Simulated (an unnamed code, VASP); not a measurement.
## Ti11B24 in VASP and in the unnamed code

The input INCAR:

```
SYSTEM = Ti11B24
PREC = Accurate
ENCUT = 420
EDIFF = 1E-6
ISMEAR = 1
SIGMA = 0.1
LREAL = Auto
LASPH = .TRUE.
NELM = 120
ALGO = Normal
ISIF = 2
LWAVE = .FALSE.
LCHARG = .FALSE.
GGA = PS
NBANDS = 125
GGA_COMPAT = .FALSE.
```

File KPOINTS:

```
regular mesh
0
G
  3 2 2
  0 0 0
```

POSCAR

```
Ti11B24
1.0
    6.0635047200      0.0000000600      0.0000000000
   -4.5476286100      7.8767236400      0.0000000000
    0.0000000000      0.0000000000      6.4483601600
Ti B
11 24
Direct
   -0.0019622100     -0.0005144200     -0.0004071500
   -0.0001325300      0.0006870800      0.4995979900
    0.0041947300      0.3355589300     -0.0003885900
    0.0024125200      0.3343640100      0.4995925700
    0.0011128000      0.6675236400     -0.0004045000
    0.0010793900      0.6675169200      0.4995894400
    0.5041950600      0.0021998100     -0.0003938200
    0.5003794200     -0.0017697800      0.4995911600
    0.4980283600      0.3328371000     -0.0004027600
    0.5018841100      0.3368333300      0.4995907100
    0.5011327800      0.6675445200     -0.0004097800
    0.1679859700      0.2236661500      0.2491573300
    0.3341690700      0.1115518700      0.2499024800
    0.1679790100      0.2236686600      0.7500490100
    0.3341666900      0.1115548000      0.7492701300
    0.1688629100      0.5570107400      0.2500756500
    0.3354703000      0.4465877600      0.2510535000
    0.1688547100      0.5569928000      0.7491263300
    0.3354410700      0.4465664800      0.7481325700
    0.1669103900      0.8888243000      0.2491836000
    0.3347193400      0.7777277400      0.2500987400
    0.1668953200      0.8888195500      0.7499879700
    0.3347045000      0.7777298400      0.7490855200
    0.6680833800      0.2234848200      0.2498847400
    0.8342630100      0.1113619200      0.2491557100
    0.6680830800      0.2234837500      0.7492915700
    0.8342585100      0.1113598100      0.7500466700
    0.6675383800      0.5573239500      0.2501305400
    0.8353531300      0.4462161900      0.2491884900
    0.6675223700      0.5573095500      0.7490789900
    0.8353431100      0.4462097900      0.7499725200
    0.6667886200      0.8884537200      0.2510816800
    0.8333775900      0.7780270000      0.2500481500
    0.6667701300      0.8884500200      0.7480902400
    0.8333805900      0.7780402200      0.7491103600
```

Input for the unnamed code:

```yaml
crystal:
  lattice:
    - [6.06350472, 6.0e-08, 0.0]
    - [-4.54762861, 7.87672364, 0.0]
    - [0.0, 0.0, 6.44836016]
  atoms:
    - { symbol: Ti, position: [-0.00196221, -0.00051442, -0.00040715] }
    - { symbol: B, position: [0.16798597, 0.22366615, 0.24915733] }
    - { symbol: B, position: [0.33416907, 0.11155187, 0.24990248] }
    - { symbol: Ti, position: [-0.00013253, 0.00068708, 0.49959799] }
    - { symbol: B, position: [0.16797901, 0.22366866, 0.75004901] }
    - { symbol: B, position: [0.33416669, 0.1115548, 0.74927013] }
    - { symbol: Ti, position: [0.00419473, 0.33555893, -0.00038859] }
    - { symbol: B, position: [0.16886291, 0.55701074, 0.25007565] }
    - { symbol: B, position: [0.3354703, 0.44658776, 0.2510535] }
    - { symbol: Ti, position: [0.00241252, 0.33436401, 0.49959257] }
    - { symbol: B, position: [0.16885471, 0.5569928, 0.74912633] }
    - { symbol: B, position: [0.33544107, 0.44656648, 0.74813257] }
    - { symbol: Ti, position: [0.0011128, 0.66752364, -0.0004045] }
    - { symbol: B, position: [0.16691039, 0.8888243, 0.2491836] }
    - { symbol: B, position: [0.33471934, 0.77772774, 0.25009874] }
    - { symbol: Ti, position: [0.00107939, 0.66751692, 0.49958944] }
    - { symbol: B, position: [0.16689532, 0.88881955, 0.74998797] }
    - { symbol: B, position: [0.3347045, 0.77772984, 0.74908552] }
    - { symbol: Ti, position: [0.50419506, 0.00219981, -0.00039382] }
    - { symbol: B, position: [0.66808338, 0.22348482, 0.24988474] }
    - { symbol: B, position: [0.83426301, 0.11136192, 0.24915571] }
    - { symbol: Ti, position: [0.50037942, -0.00176978, 0.49959116] }
    - { symbol: B, position: [0.66808308, 0.22348375, 0.74929157] }
    - { symbol: B, position: [0.83425851, 0.11135981, 0.75004667] }
    - { symbol: Ti, position: [0.49802836, 0.3328371, -0.00040276] }
    - { symbol: B, position: [0.66753838, 0.55732395, 0.25013054] }
    - { symbol: B, position: [0.83535313, 0.44621619, 0.24918849] }
    - { symbol: Ti, position: [0.50188411, 0.33683333, 0.49959071] }
    - { symbol: B, position: [0.66752237, 0.55730955, 0.74907899] }
    - { symbol: B, position: [0.83534311, 0.44620979, 0.74997252] }
    - { symbol: Ti, position: [0.50113278, 0.66754452, -0.00040978] }
    - { symbol: B, position: [0.66678862, 0.88845372, 0.25108168] }
    - { symbol: B, position: [0.83337759, 0.778027, 0.25004815] }
    - { symbol: B, position: [0.66677013, 0.88845002, 0.74809024] }
    - { symbol: B, position: [0.83338059, 0.77804022, 0.74911036] }
basis:
  ecutwfc: 420
  xc_grid: 2
hamiltonian:
  xc: pbesol
  pseudopotentials: { kind: paw, paw: { folder: soft_1 } }
kpoints:
  mp_grid: { grid: [3, 2, 2] }
scf:
  occupations: { method: methfessel_paxton, width: 0.1 }
  max_iter: 190
output:
  forces: true
  eigenvalues: true
checkpoint:
  write: "../q0.start.pbesol.run"
  compress: false
  write_wavefunctions: false
  write_every: 100000
```

Alike in both runs: task single point; functional PBEsol; k mesh 3 × 2 × 2; occupations methfessel-paxton of order 1, width 0.1 eV; no spin polarisation.

|  | VASP | unnamed code |
| --- | --- | --- |
| version | VASP 6.6.1 | unnamed code |
| potentials or method | VASP PAW PBE potentials, release 64 (Ti_sv, B) | plane-wave PAW DFT |
| plane-wave cutoff (eV) | 420 | 420 |
| valence electrons in the cell | 204 | 204 |

```tsv
	VASP	unnamed code	unnamed code less VASP
rms of the force components (eV/Å)	0.017	0.019	+0.0018
```

VASP's potentials were made for PBE, not for PBEsol, and the unnamed code warns of the same on its side.

The k mesh is coarse, so the values compare programs but aren't converged.

How long it took:

- unnamed code: 3.2 s of wall time on 8 threads of an Intel Xeon 6975P-C (Granite Rapids), started by `dft run input.yaml --threads 8 --pin off --max-ram 18841MiB --backend cpu --events-out ev --progress --plain --runs-dir out`.

Each run was timed once on a host shared with other jobs, which can slow it. A time includes anything else that the run computed. The unnamed code was a development build.
